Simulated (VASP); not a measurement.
Crystal: LaTl.

```
La Tl
1.0
     3.93600    0.00000    0.00000
     0.00000    3.93600    0.00000
     0.00000    0.00000    3.93600
La Tl
1 1
Direct
  0.02540 0.97460 0.02540
  0.50000 0.50000 0.50000
```

| Property | Result |
| --- | --- |
| Program | VASP 6.6.1 |
| Task | relaxation of the atoms |
| Functional | PBEsol |
| Potentials or basis | VASP PAW PBE potentials, release 64 (La, Tl_d) |
| Cutoff | 520 eV |
| k mesh | 5 × 5 × 5 |
| Occupations | methfessel-paxton, width 0.1 eV |
| Spin | no spin polarisation |

At the start: pressure -0.4 GPa; volume 30.49 Å³/atom.

Question: Where does the relaxation end?

Answer: Over 5 steps the energy falls by 14.2 meV/atom; space group R3m (No. 160, to 0.1 Å) before, Pm-3m (No. 221, to 0.1 Å).

Step by step:
```
step  energy change (eV)  largest force (eV/Å)  pressure (GPa)
   1              0.0000                0.3222           -0.41
   2             -0.0092                0.2678           -0.49
   3             -0.0261                0.0938           -0.64
   4             -0.0103                0.2597           -0.50
   5             -0.0284                0.0009           -0.66
```

Final structure:
```
La Tl
1.0
     3.93600    0.00000    0.00000
     0.00000    3.93600    0.00000
     0.00000    0.00000    3.93600
La Tl
1 1
Direct
  0.01265 0.98735 0.01265
  0.51275 0.48725 0.51275
```

Caveat: the PAW data sets were made with another functional, which shifts forces and pressure a little.

The PBEsol relaxation behind this (2 atoms in its input) took 2.6 min of wall time on one MPI rank of Intel Xeon 8259CL. Launch command: `mpirun -np 1 vasp_std > vasp.out`. The host was shared with other jobs.
